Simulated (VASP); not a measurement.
# Cs (P6_3/mmc) in VASP: further runs

Cs is run at these levels: PBE; tasks: single point.

Program: VASP 6.6.1. These are calculated values, not measurements. Logs are shortened: lines on timing, memory, paths and dates and some standing lists are left out, and cuts for length are marked.

### Step 1. The cell of the first run

It takes space group P6_3/mmc (No. 194, hexagonal). Conventional cell: a = 4.046 Å, b = 4.046 Å, c = 13.151 Å, α = 90.00°, β = 90.00°, γ = 120.00°. Cs (site symmetry -3m) has 12 Cs at 4.03 to 4.05 Å within 5.3 Å. Cs (site symmetry -6m2) has 12 Cs at 4.03 to 4.05 Å within 5.3 Å.

This isn't the form of Cs at room conditions, which is bcc.

### Step 2. Single point, PBE

File INCAR:

```
SYSTEM = Cs
ALGO = Normal
EDIFF = 1E-6
ENCUT = 520
GGA = PE
ISIF = 2
ISMEAR = -1
LASPH = .True.
LCHARG = .False.
LREAL = .False.
LWAVE = .False.
NBANDS = 26
NELM = 60
PREC = Accurate
SIGMA = 0.05
```

File KPOINTS:

```
k-points
0
Gamma
  7 7 2
  0 0 0
```

File POSCAR:

```
Cs
1.0
    4.0464251738      0.0000000000      0.0000000000
   -2.0232125869      3.5043069950      0.0000000000
    0.0000000000      0.0000000000     13.1508818147
Cs
4
Direct
    0.0000000000      0.0000000000      0.0000000000
    0.0000000000      0.0000000000      0.5000000000
    0.3333333333      0.6666666667      0.2500000000
    0.6666666667      0.3333333333      0.7500000000
```

Potentials or basis: VASP PAW PBE potentials, release 64 (Cs_sv).

Launch:

```bash
> cat potpaw_PBE.64/Cs_sv/POTCAR > POTCAR
> mpirun -np 1 vasp_std > vasp.out
```

OUTCAR:

```text
SYSTEM = Cs
   EDIFF = 1E-6
   ENCUT = 520
   GGA = PE
   ISIF = 2
   ISMEAR = -1
   LASPH = .True.
   LREAL = .False.
   NELM = 60
   PREC = Accurate

 ion  position               nearest neighbor table
   1  0.000  0.000  0.000-
   2  0.000  0.000  0.500-
   3  0.333  0.667  0.250-
   4  0.667  0.333  0.750-

  LATTYP: Found a hexagonal cell.
 ALAT       =     4.0464251738
 C/A-ratio  =     3.2500000000

  Lattice vectors:

 A1 = (   4.0464251738,   0.0000000000,   0.0000000000)
 A2 = (  -2.0232125869,   3.5043069950,   0.0000000000)
 A3 = (   0.0000000000,   0.0000000000,  13.1508818147)

Analysis of symmetry for initial positions (statically):
=====================================================================
 Subroutine PRICEL returns:
 Original cell was already a primitive cell.

 Routine SETGRP: Setting up the symmetry group for a
 hexagonal supercell.

 Subroutine GETGRP returns: Found 24 space group operations
 (whereof 12 operations were pure point group operations)
 out of a pool of 24 trial point group operations.

The static configuration has the point symmetry D_3d.
 The point group associated with its full space group is D_6h.

Analysis of symmetry for dynamics (positions and initial velocities):
=====================================================================
 Subroutine PRICEL returns:
 Original cell was already a primitive cell.

 Routine SETGRP: Setting up the symmetry group for a
 hexagonal supercell.

 Subroutine GETGRP returns: Found 24 space group operations
 (whereof 12 operations were pure point group operations)
 out of a pool of 24 trial point group operations.

The dynamic configuration has the point symmetry D_3d.
 The point group associated with its full space group is D_6h.

 Subroutine INISYM returns: Found 24 space group operations
 (whereof 12 operations are pure point group operations),
 and found     1 'primitive' translations

----------------------------------------------------------------------------------------

                                     Primitive cell

  volume of cell :     186.4784

  direct lattice vectors                    reciprocal lattice vectors
     4.046425174  0.000000000  0.000000000     0.247131717  0.142681563  0.000000000
    -2.023212587  3.504306995  0.000000000     0.000000000  0.285363126  0.000000000
     0.000000000  0.000000000 13.150881815     0.000000000  0.000000000  0.076040528

  length of vectors
     4.046425174  4.046425174 13.150881815     0.285363126  0.285363126  0.076040528

  position of ions in fractional coordinates (direct lattice)
     0.000000000  0.000000000  0.000000000
     0.000000000  0.000000000  0.500000000
     0.333333333  0.666666667  0.250000000
     0.666666667  0.333333333  0.750000000

  ion indices of the primitive-cell ions
   primitive index   ion index
                 1           1
                 2           2
                 3           3
                 4           4

----------------------------------------------------------------------------------------

 KPOINTS: k-points

Automatic generation of k-mesh.
 Grid dimensions read from file:
 generate k-points for:    7    7    2

 Generating k-lattice:

  Cartesian coordinates                     Fractional coordinates (reciprocal lattice)
     0.035304531  0.020383080  0.000000000     0.142857143  0.000000000  0.000000000
     0.000000000  0.040766161  0.000000000     0.000000000  0.142857143  0.000000000
     0.000000000  0.000000000  0.038020264     0.000000000  0.000000000  0.500000000

  Length of vectors
     0.040766161  0.040766161  0.038020264

  Shift w.r.t. Gamma in fractional coordinates (k-lattice)
     0.000000000  0.000000000  0.000000000

 Subroutine IBZKPT returns following result:
 ===========================================

 Found     16 irreducible k-points:

 Following reciprocal coordinates:
            Coordinates               Weight
  0.000000  0.000000  0.000000      1.000000
  0.142857  0.000000  0.000000      6.000000
  0.285714  0.000000  0.000000      6.000000
  0.428571  0.000000  0.000000      6.000000
  0.142857  0.142857  0.000000      6.000000
  0.285714  0.142857  0.000000     12.000000
[... 8 lines left out ...]
  0.428571  0.142857  0.500000      6.000000
  0.285714  0.285714  0.500000      6.000000
   k-points           NKPTS =     16   k-points in BZ     NKDIM =     16   number of bands    NBANDS=     26
   number of dos      NEDOS =    301   number of ions     NIONS =      4
   total plane-waves  NPLWV =  88200
   dimension x,y,z NGX =    30 NGY =   30 NGZ =   98
   dimension x,y,z NGXF=    60 NGYF=   60 NGZF=  196
   ions per type =               4
   NGX,Y,Z   is equivalent  to a cutoff of  12.33, 12.33, 12.39 a.u.
   NGXF,Y,Z  is equivalent  to a cutoff of  24.65, 24.65, 24.78 a.u.
 SYSTEM =  Cs
   PREC   = accura    normal or accurate (medium, high low for compatibility)
   ISTART =      0    job   : 0-new  1-cont  2-samecut
   ICHARG =      2    charge: 1-file 2-atom 10-const
   ISPIN  =      1    spin polarized calculation?
   LNONCOLLINEAR =      F non collinear calculations
   LSORBIT =      F    spin-orbit coupling
   LASPH  =      T    aspherical Exc in radial PAW
   ENCUT  =  520.0 eV  38.22 Ry    6.18 a.u.   7.52  7.52 24.45*2*pi/ulx,y,z
   NELM   =     60;   NELMIN=  2; NELMDL= -5     # of ELM steps
   EDIFF  = 0.1E-05   stopping-criterion for ELM
   LREAL  =      F    real-space projection
   EDIFFG = 0.1E-04   stopping-criterion for IOM
   NSW    =      0    number of steps for IOM
   IBRION =     -1    ionic relax: 0-MD 1-quasi-New 2-CG
   NFREE  =      0    steps in history (QN), initial steepest desc. (CG)
   ISIF   =      2    stress and relaxation
   ISYM   =      2    0-nonsym 1-usesym 2-fastsym
   POTIM  = 0.5000    time-step for ionic-motion
   TEBEG  =    0.0;   TEEND  =   0.0 temperature during run
   PSTRESS=    0.0 pullay stress
   NELECT =      36.0000    total number of electrons
   NUPDOWN=      -1.0000    fix difference up-down
   EMIN   =  10.00;   EMAX   =-10.00  energy-range for DOS
   EFERMI =   0.00;   METHOD = LEGACY
   ISMEAR =    -1;   SIGMA  =   0.05  broadening in eV -4-tet -1-fermi 0-gaus
   EFERMI_NEDOS =   21; number of points for ismear=-14 and -15
   IALGO  =     38    algorithm
   IMIX   =      4    mixing-type and parameters
     AMIX     =   0.40;   BMIX     =  1.00
     AMIX_MAG =   1.60;   BMIX_MAG =  1.00
  volume/ion in A,a.u.               =      46.62       314.60
  Fermi-wavevector in a.u.,A,eV,Ry     =   0.946163  1.787990 12.180279  0.895225
  Thomas-Fermi vector in A             =   2.074135
   LORBIT       =      0    0 simple, 1 ext, 2 COOP (PROOUT), +10 PAW based schemes
   GGA     = PE    functional components
   LHFCALC =     F    Hartree Fock is set to
   AEXX    =    0.0000 exact exchange contribution
   IVDW    =     0    specifies the selected vdW correction
   LEPSILON=     F    determine dielectric tensor
   LRPA    =     F    only Hartree local field effects (RPA)
 non-spin polarized calculation
  energy-cutoff  :      520.00
  volume of cell :      186.48
 maximum number of plane-waves:      5060
 NGX is ok and might be reduce to    30

 number of electron      36.0000002 magnetization

 Free energy of the ion-electron system (eV)
  ---------------------------------------------------
  ext. energy  EPLUGINS =         0.00000000
  ---------------------------------------------------
  free energy    TOTEN  =        -0.32668312 eV

  energy without entropy =       -0.27588088  energy(sigma->0) =       -0.30128200

 E-fermi :   3.9344     XC(G=0):  -8.3310

 val. band max:        3.9069953492   @ k =   0.2857   0.1429   0.5000
 cond. band min:       3.9867453010   @ k =   0.2857   0.2857   0.5000
 fundamental gap:      0.0797499518
 Fermi energy:         3.9344016451

 k-point     1 :       0.0000    0.0000    0.0000
  band No.  band energies     occupation
      1     -20.0555      2.00000
      2     -19.9383      2.00000
      3     -19.9069      2.00000
      4     -19.7826      2.00000
      5      -7.7796      2.00000
      6      -6.9705      2.00000
[... 18 lines left out ...]
     25       6.6346      0.00000
     26       6.6693      0.00000

 k-point     2 :       0.1429    0.0000    0.0000
  band No.  band energies     occupation
      1     -20.0128      2.00000
      2     -19.9060      2.00000
      3     -19.8746      2.00000
      4     -19.7619      2.00000
      5      -7.6733      2.00000
      6      -7.0073      2.00000
[... 18 lines left out ...]
     25       6.1888      0.00000
     26       6.8539      0.00000

 k-point     3 :       0.2857    0.0000    0.0000
  band No.  band energies     occupation
      1     -19.9089      2.00000
      2     -19.8318      2.00000
      3     -19.8002      2.00000
      4     -19.7201      2.00000
      5      -7.4201      2.00000
      6      -7.3208      2.00000
[... 18 lines left out ...]
     25       6.3344      0.00000
     26       6.5412      0.00000

 k-point     4 :       0.4286    0.0000    0.0000
  band No.  band energies     occupation
      1     -19.8100      2.00000
      2     -19.7707      2.00000
      3     -19.7389      2.00000
      4     -19.6989      2.00000
      5      -7.6984      2.00000
      6      -7.6359      2.00000
[... 18 lines left out ...]
     25       6.4174      0.00000
     26       6.5002      0.00000
[... 264 lines left out ...]
      1     -19.8170      2.00000
      2     -19.8170      2.00000
      3     -19.7197      2.00000
      4     -19.7197      2.00000
      5      -7.4435      2.00000
      6      -7.4435      2.00000
[... 18 lines left out ...]
     25       6.2793      0.00000
     26       6.2793      0.00000

 k-point    15 :       0.4286    0.1429    0.5000
  band No.  band energies     occupation
      1     -19.7675      2.00000
      2     -19.7675      2.00000
      3     -19.7079      2.00000
      4     -19.7079      2.00000
      5      -7.5949      2.00000
      6      -7.5949      2.00000
[... 18 lines left out ...]
     25       6.1636      0.00000
     26       6.1636      0.00000

 k-point    16 :       0.2857    0.2857    0.5000
  band No.  band energies     occupation
      1     -19.7542      2.00000
      2     -19.7542      2.00000
      3     -19.7062      2.00000
      4     -19.7062      2.00000
      5      -7.4204      2.00000
      6      -7.4204      2.00000
[... 18 lines left out ...]
     25       6.4134      0.00000
     26       6.4656      0.00000

------------------------ aborting loop because EDIFF is reached ----------------------------------------

  FORCE on cell =-STRESS in cart. coord.  units (eV):
  Direction    XX          YY          ZZ          XY          YZ          ZX
  --------------------------------------------------------------------------------------
  -------------------------------------------------------------------------------------
  Total        6.6261065      6.6261065      6.8846020      0.0000000     -0.0000000      0.0000000
  in kB       56.9299049     56.9299049     59.1508356      0.0000000     -0.0000000      0.0000000
  external PRESSURE =      57.6702151 kB  Pullay stress =       0.0000000 kB

 VOLUME and BASIS-vectors are now :
 -----------------------------------------------------------------------------
  energy-cutoff  :      520.00
  volume of cell :      186.48
      direct lattice vectors                 reciprocal lattice vectors
     4.046425174  0.000000000  0.000000000     0.247131717  0.142681563  0.000000000
    -2.023212587  3.504306995  0.000000000     0.000000000  0.285363126  0.000000000
     0.000000000  0.000000000 13.150881815     0.000000000  0.000000000  0.076040528

 POSITION                                       TOTAL-FORCE (eV/Angst)
 -----------------------------------------------------------------------------------
      0.00000      0.00000      0.00000        -0.000000      0.000000     -0.000000
      0.00000      0.00000      6.57544        -0.000000      0.000000     -0.000000
     -0.00000      2.33620      3.28772         0.000000     -0.000000      0.000000
      2.02321      1.16810      9.86316        -0.000000      0.000000     -0.000000
 -----------------------------------------------------------------------------------
    total drift:                               -0.000000      0.000000     -0.000000

  FREE ENERGIE OF THE ION-ELECTRON SYSTEM (eV)
  ---------------------------------------------------
  free  energy   TOTEN  =        -0.3266831212 eV

  energy  without entropy=       -0.2758808781  energy(sigma->0) =       -0.30128200
```

Run time: 36 s. Hardware: 1 thread of Intel Xeon 6975P-C (Granite Rapids), shared host; peak memory 0.3 GiB.

Results:

```yaml
Free_energy: -0.3267 eV
Pressure: 5.8 GPa
Band_gap_on_the_k_mesh: zero (bands 18 and 19 overlap by 0.79 eV)
```

Caveat: the cell stands under pressure; spin-orbit coupling is left out, which moves the levels of the heavy elements.

(Continued in part 2 of 2.)

The gap in the log of VASP goes by the Fermi energy; the results here count the filled bands.